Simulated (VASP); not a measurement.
# Cs3AlP6 (Fm-3m) in VASP: settings compared, part 2 of 2

VASP 6.6.1. Earlier steps stand in the parts before.

### Step 3. Single point, PBE+D4

The input, INCAR:

```
ALGO = Normal
EDIFF = 1E-6
ENCUT = 500
GGA = PE
GGA_COMPAT = F
ISIF = 2
ISMEAR = -1
IVDW = 13
LASPH = T
LCHARG = F
LREAL = F
LWAVE = F
NBANDS = 41
NELM = 120
PREC = Accurate
SIGMA = 0.0379
```

The input, KPOINTS:

```
k-points
0
Gamma
  3 3 3
```

The input, POSCAR:

```
Cs3AlP6
1.0
    0.0000000000      4.9860350000      4.9860350000
    4.9860350000      0.0000000000      4.9860350000
    4.9860350000      4.9860350000      0.0000000000
Cs Al P
3 1 6
Direct
    0.7500000000      0.7500000000      0.7500000000
    0.2500000000      0.2500000000      0.2500000000
    0.0000000000      0.0000000000      0.0000000000
    0.5000000000      0.5000000000      0.5000000000
    0.3067000000      0.6933000000      0.6933000000
    0.6933000000      0.3067000000      0.6933000000
    0.6933000000      0.3067000000      0.3067000000
    0.3067000000      0.6933000000      0.3067000000
    0.6933000000      0.6933000000      0.3067000000
    0.3067000000      0.3067000000      0.6933000000
```

Potentials or basis: VASP PAW PBE potentials, release 64 (Cs_sv, Al, P).

On the command line:

```sh
$ cat potpaw_PBE.64/Cs_sv/POTCAR potpaw_PBE.64/Al/POTCAR potpaw_PBE.64/P/POTCAR > POTCAR
$ mpirun -np 1 vasp_std > vasp.out
```

OUTCAR:

```text
EDIFF = 1E-6
   ENCUT = 500
   GGA = PE
   ISIF = 2
   ISMEAR = -1
   IVDW = 13
   LASPH = T
   LREAL = F
   NELM = 120
   PREC = Accurate

 ion  position               nearest neighbor table
   1  0.750  0.750  0.750-
   2  0.250  0.250  0.250-
   3  0.000  0.000  0.000-   5 3.06   6 3.06   7 3.06   8 3.06   9 3.06  10 3.06
   4  0.500  0.500  0.500-   5 1.93   6 1.93   7 1.93   8 1.93   9 1.93  10 1.93
   5  0.307  0.693  0.693-   4 1.93   6 2.73   8 2.73   9 2.73  10 2.73   3 3.06
   6  0.693  0.307  0.693-   4 1.93   5 2.73   7 2.73   9 2.73  10 2.73   3 3.06
   7  0.693  0.307  0.307-   4 1.93   6 2.73   8 2.73   9 2.73  10 2.73   3 3.06
   8  0.307  0.693  0.307-   4 1.93   5 2.73   7 2.73   9 2.73  10 2.73   3 3.06
   9  0.693  0.693  0.307-   4 1.93   5 2.73   6 2.73   7 2.73   8 2.73   3 3.06
  10  0.307  0.307  0.693-   4 1.93   5 2.73   6 2.73   7 2.73   8 2.73   3 3.06

  LATTYP: Found a face centered cubic cell.
 ALAT       =     9.9720700000

  Lattice vectors:

 A1 = (   0.0000000000,   4.9860350000,   4.9860350000)
 A2 = (   4.9860350000,   0.0000000000,   4.9860350000)
 A3 = (   4.9860350000,   4.9860350000,   0.0000000000)

Analysis of symmetry for initial positions (statically):
=====================================================================
 Subroutine PRICEL returns:
 Original cell was already a primitive cell.

 Routine SETGRP: Setting up the symmetry group for a
 face centered cubic supercell.

 Subroutine GETGRP returns: Found 48 space group operations
 (whereof 48 operations were pure point group operations)
 out of a pool of 48 trial point group operations.

The static configuration has the point symmetry O_h .

Analysis of symmetry for dynamics (positions and initial velocities):
=====================================================================
 Subroutine PRICEL returns:
 Original cell was already a primitive cell.

 Routine SETGRP: Setting up the symmetry group for a
 face centered cubic supercell.

 Subroutine GETGRP returns: Found 48 space group operations
 (whereof 48 operations were pure point group operations)
 out of a pool of 48 trial point group operations.

The dynamic configuration has the point symmetry O_h .

 Subroutine INISYM returns: Found 48 space group operations
 (whereof 48 operations are pure point group operations),
 and found     1 'primitive' translations

----------------------------------------------------------------------------------------

                                     Primitive cell

  volume of cell :     247.9111

  direct lattice vectors                    reciprocal lattice vectors
     0.000000000  4.986035000  4.986035000    -0.100280082  0.100280082  0.100280082
     4.986035000  0.000000000  4.986035000     0.100280082 -0.100280082  0.100280082
     4.986035000  4.986035000  0.000000000     0.100280082  0.100280082 -0.100280082

  length of vectors
     7.051318319  7.051318319  7.051318319     0.173690197  0.173690197  0.173690197

  position of ions in fractional coordinates (direct lattice)
     0.750000000  0.750000000  0.750000000
     0.250000000  0.250000000  0.250000000
     0.000000000  0.000000000  0.000000000
[... 50 lines left out ...]
  0.333333  0.000000  0.000000      8.000000
  0.333333  0.333333  0.000000      6.000000
 -0.333333  0.333333  0.000000     12.000000
   k-points           NKPTS =      4   k-points in BZ     NKDIM =      4   number of bands    NBANDS=     41
   number of dos      NEDOS =    301   number of ions     NIONS =     10
   total plane-waves  NPLWV = 157464
   dimension x,y,z NGX =    54 NGY =   54 NGZ =   54
   dimension x,y,z NGXF=   108 NGYF=  108 NGZF=  108
   ions per type =               3   1   6
   NGX,Y,Z   is equivalent  to a cutoff of  12.73, 12.73, 12.73 a.u.
   NGXF,Y,Z  is equivalent  to a cutoff of  25.46, 25.46, 25.46 a.u.
 SYSTEM =  unknown system
   PREC   = accura    normal or accurate (medium, high low for compatibility)
   ISTART =      0    job   : 0-new  1-cont  2-samecut
   ICHARG =      2    charge: 1-file 2-atom 10-const
   ISPIN  =      1    spin polarized calculation?
   LNONCOLLINEAR =      F non collinear calculations
   LSORBIT =      F    spin-orbit coupling
   LASPH  =      T    aspherical Exc in radial PAW
   ENCUT  =  500.0 eV  36.75 Ry    6.06 a.u.  12.86 12.86 12.86*2*pi/ulx,y,z
   NELM   =    120;   NELMIN=  2; NELMDL= -5     # of ELM steps
   EDIFF  = 0.1E-05   stopping-criterion for ELM
   LREAL  =      F    real-space projection
   EDIFFG = 0.1E-04   stopping-criterion for IOM
   NSW    =      0    number of steps for IOM
   IBRION =     -1    ionic relax: 0-MD 1-quasi-New 2-CG
   NFREE  =      0    steps in history (QN), initial steepest desc. (CG)
   ISIF   =      2    stress and relaxation
   ISYM   =      2    0-nonsym 1-usesym 2-fastsym
   POTIM  = 0.5000    time-step for ionic-motion
   TEBEG  =    0.0;   TEEND  =   0.0 temperature during run
   PSTRESS=    0.0 pullay stress
   NELECT =      60.0000    total number of electrons
   NUPDOWN=      -1.0000    fix difference up-down
   EMIN   =  10.00;   EMAX   =-10.00  energy-range for DOS
   EFERMI =   0.00;   METHOD = LEGACY
   ISMEAR =    -1;   SIGMA  =   0.04  broadening in eV -4-tet -1-fermi 0-gaus
   EFERMI_NEDOS =   21; number of points for ismear=-14 and -15
   IALGO  =     38    algorithm
   IMIX   =      4    mixing-type and parameters
     AMIX     =   0.40;   BMIX     =  1.00
     AMIX_MAG =   1.60;   BMIX_MAG =  1.00
  volume/ion in A,a.u.               =      24.79       167.30
  Fermi-wavevector in a.u.,A,eV,Ry     =   1.020219  1.927934 14.161571  1.040846
  Thomas-Fermi vector in A             =   2.153776
   LORBIT       =      0    0 simple, 1 ext, 2 COOP (PROOUT), +10 PAW based schemes
   GGA     = PE    functional components
   LHFCALC =     F    Hartree Fock is set to
   AEXX    =    0.0000 exact exchange contribution
   IVDW    =    13    specifies the selected vdW correction
   LEPSILON=     F    determine dielectric tensor
   LRPA    =     F    only Hartree local field effects (RPA)
 non-spin polarized calculation
  energy-cutoff  :      500.00
  volume of cell :      247.91
 maximum number of plane-waves:      6302
 NGX is ok and might be reduce to    54

 number of electron      59.9999998 magnetization

 Free energy of the ion-electron system (eV)
  ---------------------------------------------------
  ext. energy  EPLUGINS =         0.00000000
  ---------------------------------------------------
  free energy    TOTEN  =       -24.42217089 eV

  energy without entropy =      -24.38662655  energy(sigma->0) =      -24.40439872

 E-fermi :   4.3080     XC(G=0):  -9.3596

 val. band max:        4.2756526232   @ k =  -0.3333   0.3333   0.0000
 cond. band min:       4.4077569615   @ k =   0.3333   0.3333   0.0000
 fundamental gap:      0.1321043383
 Fermi energy:         4.3080052078

 k-point     1 :       0.0000    0.0000    0.0000
  band No.  band energies     occupation
      1     -17.0657      2.00000
      2     -16.9330      2.00000
      3     -16.9038      2.00000
      4     -10.0768      2.00000
      5      -6.7696      2.00000
      6      -6.7696      2.00000
[... 165 lines left out ...]
     40       9.4652      0.00000
     41       9.5339      0.00000

------------------------ aborting loop because EDIFF is reached ----------------------------------------

  DFT-D4 for vdW energy calculation

  Edisp (eV):   -2.70140

  FORCE on cell =-STRESS in cart. coord.  units (eV):
  Direction    XX          YY          ZZ          XY          YZ          ZX
  --------------------------------------------------------------------------------------
  -------------------------------------------------------------------------------------
  Total      35.86184    35.86184    35.86184    -0.00000     0.00000    -0.00000
  in kB     231.76463   231.76463   231.76463    -0.00000     0.00000    -0.00000
  external pressure =      231.76 kB  Pullay stress =        0.00 kB

 VOLUME and BASIS-vectors are now :
 -----------------------------------------------------------------------------
  energy-cutoff  :      500.00
  volume of cell :      247.91
      direct lattice vectors                 reciprocal lattice vectors
     0.000000000  4.986035000  4.986035000    -0.100280082  0.100280082  0.100280082
     4.986035000  0.000000000  4.986035000     0.100280082 -0.100280082  0.100280082
     4.986035000  4.986035000  0.000000000     0.100280082  0.100280082 -0.100280082

 POSITION                                       TOTAL-FORCE (eV/Angst)
 -----------------------------------------------------------------------------------
      7.47905      7.47905      7.47905         0.000000     -0.000000     -0.000000
      2.49302      2.49302      2.49302         0.000000     -0.000000     -0.000000
      0.00000      0.00000      0.00000        -0.000000     -0.000000      0.000000
      4.98604      4.98604      4.98604        -0.000000     -0.000000      0.000000
      6.91364      4.98604      4.98604         7.092300     -0.000000      0.000000
      4.98604      6.91364      4.98604        -0.000000      7.092300      0.000000
      3.05843      4.98604      4.98604        -7.092300     -0.000000      0.000000
      4.98604      3.05843      4.98604        -0.000000     -7.092300      0.000000
      4.98604      4.98604      6.91364        -0.000000     -0.000000      7.092300
      4.98604      4.98604      3.05843        -0.000000     -0.000000     -7.092300
 -----------------------------------------------------------------------------------
    total drift:                                0.000000      0.000000      0.000000

  FREE ENERGIE OF THE ION-ELECTRON SYSTEM (eV)
  ---------------------------------------------------
  free  energy   TOTEN  =       -27.1235702723 eV

  energy  without entropy=      -27.0880259306  energy(sigma->0) =      -27.10579810
```

Run time: 2.2 min. Hardware: 1 thread of Intel Xeon (Emerald Rapids), shared host; peak memory 0.4 GiB.

Results:

```
Free energy                : -27.1236 eV
Pressure                   : 23.2 GPa
Largest force              : 7.092 eV/Å
Band gap on the k mesh     : zero (bands 30 and 31 overlap by 0.42 eV)
Dispersion energy per atom : -0.270 eV
```

Forces on the atoms (eV/Å):
```
Cs   0.000  0.000  0.000
Cs   0.000  0.000  0.000
Cs   0.000  0.000  0.000
Al   0.000  0.000  0.000
P    7.092  0.000  0.000
P    0.000  7.092  0.000
P   -7.092  0.000  0.000
P    0.000 -7.092  0.000
P    0.000  0.000  7.092
P    0.000  0.000 -7.092
```

Caveat: the k points lie up to 0.36 Å⁻¹ apart; spin-orbit coupling is left out, which moves the levels of the heavy elements; forces of over 1 eV/Å act on the atoms, so gaps and moduli don't describe the material at rest.

The gap in the log of VASP goes by the Fermi energy; the results here count the filled bands.